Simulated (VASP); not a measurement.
BaTiO3: single point with PBE

The system is BaTiO3.

```
Ba O Ti
1.0
     4.01945    0.00000    0.00000
     0.00000    4.01945    0.00000
     0.00000    0.00000    4.01945
Ba O Ti
1 3 1
Direct
  0.00000 0.00000 0.00000
  0.50000 0.50000 0.00000
  0.00000 0.50000 0.50000
  0.50000 0.00000 0.50000
  0.50000 0.50000 0.50000
```

```yaml
Program: VASP 6.6.1
Task: single point
Functional: PBE
Potentials_or_basis: VASP PAW PBE potentials, release 64 (Ba_sv, O, Ti_sv)
Cutoff: 600 eV
k_mesh: 4 × 4 × 4
Occupations: gaussian, width 0.1 eV
Spin: no spin polarisation
```

| Property | Result |
| --- | --- |
| Pressure | 1.6 GPa |
| Band gap on the k mesh | 1.70 eV (least direct gap 1.86 eV) |

Levels at points of the mesh, in eV from the valence-band top:
| k point | band 17 | band 18 | band 19 | band 20 | band 21 | band 22 | band 23 | band 24 |
| --- | --- | --- | --- | --- | --- | --- | --- | --- |
| (0.00, 0.00, 0.00) | -1.07 | -0.16 | -0.16 | -0.16 | 1.70 | 1.70 | 1.70 | 3.80 |
| (0.50, 0.00, 0.00) | -1.82 | -1.82 | -0.72 | -0.72 | 1.85 | 3.40 | 3.40 | 3.80 |
| (0.50, 0.50, 0.00) | -1.73 | -0.88 | -0.88 | -0.09 | 3.41 | 3.41 | 3.82 | 4.63 |
| (0.50, 0.50, 0.50) | -2.41 | 0.00 | 0.00 | 0.00 | 4.06 | 4.06 | 4.06 | 6.66 |

It took 28 s on 1 thread of Intel Xeon 8481C, on a shared host, peak memory 0.18 GiB.

Caveat: spin-orbit coupling is left out, which moves the levels of the heavy elements. A k mesh can miss the band edges.
